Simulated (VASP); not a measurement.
# Cr (Fddd) in VASP: single point with r2SCAN

Aim: the single point of Cr with r2SCAN.

Everything below comes from runs of VASP 6.6.1. Logs are shortened: lines on timing, memory, paths and dates and some standing lists are left out, and cuts for length are marked.

## (1) The cell of the first run

Symmetry: Fddd, No. 70, orthorhombic system. The conventional cell has a = 2.458 Å, b = 5.086 Å, c = 8.261 Å, α = 90.00°, β = 90.00°, γ = 90.00°. Within 3.2 Å of Cr (site symmetry 222) lie 14 Cr at 2.46 to 3.05 Å.

## (2) Single point, r2SCAN (12.91 Å³/atom)

File POSCAR:

```
Cr
1.0
   -1.7981143412      1.7981095746      1.2289496913
    1.7981095746     -1.7981143412      1.2289496913
    2.9205712364      2.9205712364     -1.2289584215
Cr
2
Direct
    0.9999994052      0.0000005948      0.0000000000
    0.7500005948      0.2499994052      0.5000000000
```

File INCAR.step1:

```
SYSTEM = Cr
PREC = Accurate
ENCUT = 520
ISMEAR = -1
SIGMA = 0.1
LREAL = .FALSE.
LASPH = .TRUE.
NELM = 60
ISYM = 0
NBANDS = 19
GGA = PE
ALGO = Normal
EDIFF = 1E-4
LWAVE = .TRUE.
LCHARG = .FALSE.
```

File INCAR.step2:

```
SYSTEM = Cr
PREC = Accurate
ENCUT = 520
EDIFF = 1E-6
ISMEAR = -1
SIGMA = 0.1
LREAL = .FALSE.
LASPH = .TRUE.
NELM = 60
ALGO = Normal
ISIF = 2
LWAVE = .FALSE.
LCHARG = .TRUE.
METAGGA = R2SCAN
LMIXTAU = .TRUE.
LELF = .TRUE.
LVHAR = .TRUE.
ISYM = 0
NBANDS = 19
ISTART = 1
```

File KPOINTS:

```
Automatic mesh
0
G
  17 17 9
  0 0 0
```

Potentials or basis: VASP PAW PBE potentials, release 64 (Cr_pv).

Launch:

```bash
$ cat potpaw_PBE.64/Cr_pv/POTCAR > POTCAR
$ cp INCAR.step1 INCAR
$ mpirun -np 1 vasp_std > vasp.out
$ cp INCAR.step2 INCAR
$ mpirun -np 1 vasp_std > vasp.out
```

OUTCAR:

```text
SYSTEM = Cr
   PREC = Accurate
   ENCUT = 520
   EDIFF = 1E-6
   ISMEAR = -1
   LREAL = .FALSE.
   LASPH = .TRUE.
   NELM = 60
   ISIF = 2
   METAGGA = R2SCAN
   ISYM = 0
   ISTART = 1

 ion  position               nearest neighbor table
   1  1.000  0.000  0.000-   2 2.50   2 2.50   2 2.50   2 2.50   2 3.05   2 3.05   2 3.05   2 3.05

   2  0.750  0.250  0.500-   1 2.50   1 2.50   1 2.50   1 2.50   1 3.05   1 3.05   1 3.05   1 3.05

IMPORTANT INFORMATION: All symmetrisations will be switched off!
NOSYMM: (Re-)initialisation of all symmetry stuff for point group C_1.

----------------------------------------------------------------------------------------

                                     Primitive cell

  volume of cell :      25.8154

  direct lattice vectors                    reciprocal lattice vectors
    -1.798114341  1.798109575  1.228949691    -0.053434354  0.224635095  0.406851811
     1.798109575 -1.798114341  1.228949691     0.224635095 -0.053434354  0.406851811
     2.920571236  2.920571236 -1.228958422     0.171199525  0.171199525  0.000000664

  length of vectors
     2.824310636  2.824310636  4.309270413     0.467808243  0.467808243  0.242112690

  position of ions in fractional coordinates (direct lattice)
     0.999999405  0.000000595  0.000000000
     0.750000595  0.249999405  0.500000000

  ion indices of the primitive-cell ions
   primitive index   ion index
                 1           1
                 2           2

----------------------------------------------------------------------------------------

 KPOINTS: Automatic mesh

Automatic generation of k-mesh.
 Grid dimensions read from file:
 generate k-points for:   17   17    9

 Generating k-lattice:

  Cartesian coordinates                     Fractional coordinates (reciprocal lattice)
    -0.003143197  0.013213829  0.023932459     0.058823529  0.000000000 -0.000000000
     0.013213829 -0.003143197  0.023932459     0.000000000  0.058823529 -0.000000000
     0.019022169  0.019022169  0.000000074     0.000000000  0.000000000  0.111111111

  Length of vectors
     0.027518132  0.027518132  0.026901410

  Shift w.r.t. Gamma in fractional coordinates (k-lattice)
     0.000000000  0.000000000  0.000000000

 -----------------------------------------------------------------------------
|                                                                             |
|           W    W    AA    RRRRR   N    N  II  N    N   GGGG   !!!           |
|           W    W   A  A   R    R  NN   N  II  NN   N  G    G  !!!           |
|           W    W  A    A  R    R  N N  N  II  N N  N  G       !!!           |
|           W WW W  AAAAAA  RRRRR   N  N N  II  N  N N  G  GGG   !            |
|           WW  WW  A    A  R   R   N   NN  II  N   NN  G    G                |
|           W    W  A    A  R    R  N    N  II  N    N   GGGG   !!!           |
|                                                                             |
|     Your reciprocal lattice and k-lattice belong to different lattice       |
|     classes:                                                                |
|                                                                             |
|        The reciprocal lattice is body-centered orthorhombic,                |
|        whereas your k-lattice is base-centered monoclinic.                  |
|                                                                             |
|     Results are often still useful ...                                      |
|                                                                             |
 -----------------------------------------------------------------------------

 WARNING: IBZKPT: internal override: KBLOWUP is changed to .FALSE.
      ... skipping the blow-up phase ...

 Subroutine IBZKPT returns following result:
 ===========================================

 Found   1301 irreducible k-points:

 Following reciprocal coordinates:
            Coordinates               Weight
  0.000000  0.000000  0.000000      1.000000
  0.058824  0.000000  0.000000      2.000000
  0.117647  0.000000  0.000000      2.000000
  0.176471  0.000000 -0.000000      2.000000
  0.235294  0.000000  0.000000      2.000000
  0.294118  0.000000  0.000000      2.000000
[... 16 lines left out ...]
 -0.235294  0.058824 -0.000000      2.000000
 -0.176471  0.058824  0.000000      2.000000
 [... further k-points ...]
   k-points           NKPTS =   1301   k-points in BZ     NKDIM =   1301   number of bands    NBANDS=     19
   number of dos      NEDOS =    301   number of ions     NIONS =      2
   total plane-waves  NPLWV =  18432
   dimension x,y,z NGX =    24 NGY =   24 NGZ =   32
   dimension x,y,z NGXF=    48 NGYF=   48 NGZF=   64
   ions per type =               2
   NGX,Y,Z   is equivalent  to a cutoff of  14.13, 14.13, 12.35 a.u.
   NGXF,Y,Z  is equivalent  to a cutoff of  28.25, 28.25, 24.69 a.u.
 SYSTEM =  Cr
   PREC   = accura    normal or accurate (medium, high low for compatibility)
   ISTART =      1    job   : 0-new  1-cont  2-samecut
   ICHARG =      0    charge: 1-file 2-atom 10-const
   ISPIN  =      1    spin polarized calculation?
   LNONCOLLINEAR =      F non collinear calculations
   LSORBIT =      F    spin-orbit coupling
   LASPH  =      T    aspherical Exc in radial PAW
   ENCUT  =  520.0 eV  38.22 Ry    6.18 a.u.   5.25  5.25  8.01*2*pi/ulx,y,z
   NELM   =     60;   NELMIN=  2; NELMDL=  0     # of ELM steps
   EDIFF  = 0.1E-05   stopping-criterion for ELM
   LREAL  =      F    real-space projection
   EDIFFG = 0.1E-04   stopping-criterion for IOM
   NSW    =      0    number of steps for IOM
   IBRION =     -1    ionic relax: 0-MD 1-quasi-New 2-CG
   NFREE  =      0    steps in history (QN), initial steepest desc. (CG)
   ISIF   =      2    stress and relaxation
   ISYM   =      0    0-nonsym 1-usesym 2-fastsym
   POTIM  = 0.5000    time-step for ionic-motion
   TEBEG  =    0.0;   TEEND  =   0.0 temperature during run
   PSTRESS=    0.0 pullay stress
   NELECT =      24.0000    total number of electrons
   NUPDOWN=      -1.0000    fix difference up-down
   EMIN   =  10.00;   EMAX   =-10.00  energy-range for DOS
   EFERMI =   0.00;   METHOD = LEGACY
   ISMEAR =    -1;   SIGMA  =   0.10  broadening in eV -4-tet -1-fermi 0-gaus
   EFERMI_NEDOS =   21; number of points for ismear=-14 and -15
   IALGO  =     38    algorithm
   IMIX   =      4    mixing-type and parameters
     AMIX     =   0.40;   BMIX     =  1.00
     AMIX_MAG =   1.60;   BMIX_MAG =  1.00
  volume/ion in A,a.u.               =      12.91        87.11
  Fermi-wavevector in a.u.,A,eV,Ry     =   1.597788  3.019381 34.734673  2.552926
  Thomas-Fermi vector in A             =   2.695339
   LORBIT       =      0    0 simple, 1 ext, 2 COOP (PROOUT), +10 PAW based schemes
   METAGGA = R2SCAN    functional components
   LHFCALC =     F    Hartree Fock is set to
   AEXX    =    0.0000 exact exchange contribution
   IVDW    =     0    specifies the selected vdW correction
   LEPSILON=     F    determine dielectric tensor
   LRPA    =     F    only Hartree local field effects (RPA)
 non-spin polarized calculation
  energy-cutoff  :      520.00
  volume of cell :       25.82
 maximum number of plane-waves:       714
 NGX is ok and might be reduce to    24
   NGX = 11   NGY = 11   NGZ = 15

 number of electron      23.9999994 magnetization

 Free energy of the ion-electron system (eV)
  ---------------------------------------------------
  ext. energy  EPLUGINS =         0.00000000
  ---------------------------------------------------
  free energy    TOTEN  =       -28.99047465 eV

  energy without entropy =      -28.93549487  energy(sigma->0) =      -28.96298476

 E-fermi :   9.2845     XC(G=0): -14.2406

 val. band max:        9.2823803915   @ k =   0.1176   0.1176   0.3333
 cond. band min:       9.2852744675   @ k =   0.4118   0.1176   0.1111
 fundamental gap:      0.0028940760
 Fermi energy:         9.2844699515

 k-point     1 :       0.0000    0.0000    0.0000
  band No.  band energies     occupation
      1     -35.7184      2.00000
      2     -35.2904      2.00000
      3     -35.0786      2.00000
      4     -34.9861      2.00000
      5     -34.9818      2.00000
      6     -34.9276      2.00000
[... 11 lines left out ...]
     18      11.6350      0.00000
     19      12.4624      0.00000

 k-point     2 :       0.0588    0.0000    0.0000
  band No.  band energies     occupation
      1     -35.7098      2.00000
      2     -35.2919      2.00000
      3     -35.0827      2.00000
      4     -35.0087      2.00000
      5     -35.0060      2.00000
      6     -34.9291      2.00000
[... 11 lines left out ...]
     18      11.9339      0.00000
     19      12.4637      0.00000

 k-point     3 :       0.1176    0.0000    0.0000
  band No.  band energies     occupation
      1     -35.6852      2.00000
      2     -35.2964      2.00000
      3     -35.1049      2.00000
      4     -35.0729      2.00000
      5     -35.0634      2.00000
      6     -34.9345      2.00000
[... 11 lines left out ...]
     18      12.4471      0.00000
     19      12.5401      0.00000

 k-point     4 :       0.1765    0.0000   -0.0000
  band No.  band energies     occupation
      1     -35.6487      2.00000
      2     -35.3057      2.00000
      3     -35.1920      2.00000
      4     -35.1681      2.00000
      5     -35.0934      2.00000
      6     -34.9436      2.00000
[... 11 lines left out ...]
     18      12.4511      0.00000
     19      12.5386      0.00000

 k-point     5 :       0.2353    0.0000    0.0000
  band No.  band energies     occupation
      1     -35.6075      2.00000
      2     -35.3515      2.00000
      3     -35.2835      2.00000
      4     -35.2713      2.00000
      5     -35.1135      2.00000
      6     -34.9553      2.00000
[... 11 lines left out ...]
     18      12.4504      0.00000
     19      12.5364      0.00000

 k-point     6 :       0.2941    0.0000    0.0000
  band No.  band energies     occupation
      1     -35.5769      2.00000
      2     -35.4671      2.00000
      3     -35.3836      2.00000
      4     -35.2873      2.00000
      5     -35.1350      2.00000
      6     -34.9685      2.00000
[... 11 lines left out ...]
     18      12.4498      0.00000
     19      12.5336      0.00000

 k-point     7 :       0.3529    0.0000    0.0000
  band No.  band energies     occupation
      1     -35.6035      2.00000
      2     -35.5639      2.00000
      3     -35.4403      2.00000
      4     -35.2799      2.00000
      5     -35.1580      2.00000
      6     -34.9819      2.00000
[... 11 lines left out ...]
     18      12.4520      0.00000
     19      12.5309      0.00000

 k-point     8 :       0.4118    0.0000    0.0000
  band No.  band energies     occupation
      1     -35.6799      2.00000
      2     -35.6236      2.00000
      3     -35.4433      2.00000
      4     -35.2610      2.00000
      5     -35.1821      2.00000
      6     -34.9936      2.00000
[... 256 lines left out ...]
 k-point    20 :      -0.4118    0.0588    0.0000
  band No.  band energies     occupation
      1     -35.6153      2.00000
      2     -35.5657      2.00000
      3     -35.4308      2.00000
      4     -35.2688      2.00000
      5     -35.1952      2.00000
      6     -34.9971      2.00000
[... 11 lines left out ...]
     18      12.4528      0.00000
     19      12.5386      0.00000

 k-point    21 :      -0.3529    0.0588   -0.0000
  band No.  band energies     occupation
      1     -35.5706      2.00000
      2     -35.4802      2.00000
      3     -35.3798      2.00000
      4     -35.2899      2.00000
      5     -35.1696      2.00000
      6     -34.9854      2.00000
[... 11 lines left out ...]
     18      12.4504      0.00000
     19      12.5351      0.00000

 k-point    22 :      -0.2941    0.0588    0.0000
  band No.  band energies     occupation
      1     -35.5887      2.00000
      2     -35.3738      2.00000
      3     -35.2899      2.00000
      4     -35.2789      2.00000
      5     -35.1423      2.00000
      6     -34.9717      2.00000
[... 11 lines left out ...]
     18      12.4512      0.00000
     19      12.5358      0.00000

 k-point    23 :      -0.2353    0.0588   -0.0000
  band No.  band energies     occupation
      1     -35.6269      2.00000
      2     -35.3280      2.00000
      3     -35.2167      2.00000
      4     -35.1730      2.00000
      5     -35.1111      2.00000
      6     -34.9575      2.00000
[... 11 lines left out ...]
     18      12.4529      0.00000
     19      12.5375      0.00000

 k-point    24 :      -0.1765    0.0588    0.0000
  band No.  band energies     occupation
      1     -35.6656      2.00000
      2     -35.3164      2.00000
      3     -35.1410      2.00000
      4     -35.0801      2.00000
      5     -35.0636      2.00000
      6     -34.9439      2.00000
[... 11 lines left out ...]
     18      12.4544      0.00000
     19      12.5391      0.00000

 [... further k-points ...]

------------------------ aborting loop because EDIFF is reached ----------------------------------------

  FORCE on cell =-STRESS in cart. coord.  units (eV):
  Direction    XX          YY          ZZ          XY          YZ          ZX
  --------------------------------------------------------------------------------------
  -------------------------------------------------------------------------------------
  Total       -3.7359406     -3.7359443     -3.6897654     -0.1111361     -0.0000024      0.0000006
  in kB     -231.8634388   -231.8636682   -228.9976711     -6.8974339     -0.0001475      0.0000362
  external PRESSURE =    -230.9082593 kB  Pullay stress =       0.0000000 kB

 VOLUME and BASIS-vectors are now :
 -----------------------------------------------------------------------------
  energy-cutoff  :      520.00
  volume of cell :       25.82
      direct lattice vectors                 reciprocal lattice vectors
    -1.798114341  1.798109575  1.228949691    -0.053434354  0.224635095  0.406851811
     1.798109575 -1.798114341  1.228949691     0.224635095 -0.053434354  0.406851811
     2.920571236  2.920571236 -1.228958422     0.171199525  0.171199525  0.000000664

 POSITION                                       TOTAL-FORCE (eV/Angst)
 -----------------------------------------------------------------------------------
     -1.79811      1.79811      1.22895        -0.000506      0.000502      0.000001
      0.56123      2.35934      0.61447         0.000506     -0.000502     -0.000001
 -----------------------------------------------------------------------------------
    total drift:                               -0.000004      0.000000      0.000001

  FREE ENERGIE OF THE ION-ELECTRON SYSTEM (eV)
  ---------------------------------------------------
  free  energy   TOTEN  =       -28.9904746485 eV

  energy  without entropy=      -28.9354948747  energy(sigma->0) =      -28.96298476
```

Run time: 75 min. Hardware: 1 thread of Oxide Virtual Turin-like, shared host; peak memory 0.55 GiB.

Results:

```yaml
Free_energy: -28.9905 eV
Pressure: -23.1 GPa
Band_gap_on_the_k_mesh: zero (bands 12 and 13 overlap by 0.87 eV)
```

Stress tensor (GPa, compression positive):
```
-23.19  -0.69   0.00
 -0.69 -23.19   0.00
  0.00   0.00 -22.90
```

Caveat: the cell stands under tension; the PAW data sets were made with another functional, which shifts forces and pressure a little; the run has no spin polarisation. Spin polarisation is off, so any magnetic state and its effect on volume and gap are missing.
